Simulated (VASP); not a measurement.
The system is ZnSiP2.

```
Zn P Si
1.0
     3.64740    0.00000    0.00000
     0.00000    3.64740    0.00000
     0.00000    0.00000    5.44798
Zn P Si
1 2 1
Direct
  0.00000 0.00000 0.00000
  0.00000 0.50000 0.25778
  0.50000 0.00000 0.74222
  0.50000 0.50000 0.50000
```

This cell differs from its parent crystal: biaxial xy strain -2.0%.

Base run:

* Program: VASP 6.6.1
* Functional: r2SCAN
* Potentials or basis: VASP PAW PBE potentials, release 64 (Zn, P, Si)
* Cutoff: 520 eV
* k mesh: 8 × 8 × 6
* Occupations: gaussian, width 0.01 eV
* Spin: no spin polarisation

Its results: band gap on the k mesh 1.01 eV (least direct gap 1.03 eV); pressure 3.9 GPa; largest force 0.037 eV/Å.

Q: The run is repeated on the same cell with these changes: functional from r2SCAN to PBE; occupations from gaussian, width 0.01 eV to fermi-dirac, width 0.02 eV. What comes out?

A: Band gap on the k mesh 0.78 eV (least direct gap 0.81 eV); pressure 6.2 GPa; largest force 0.023 eV/Å.

Caveats: the cell stands under pressure; the PAW data sets were made with another functional, which shifts forces and pressure a little (at least some runs).

A k mesh can miss the band edges.

Wall time of the runs with 4 atoms in the input: PBE single point, 48 s; r2SCAN single point, 3.3 min. They ran on one MPI rank of Intel Xeon Platinum 8488C (Sapphire Rapids). Launch command: `mpirun -np 1 vasp_std > vasp.out`. This isn't a like-for-like benchmark. The hosts were shared with other jobs.
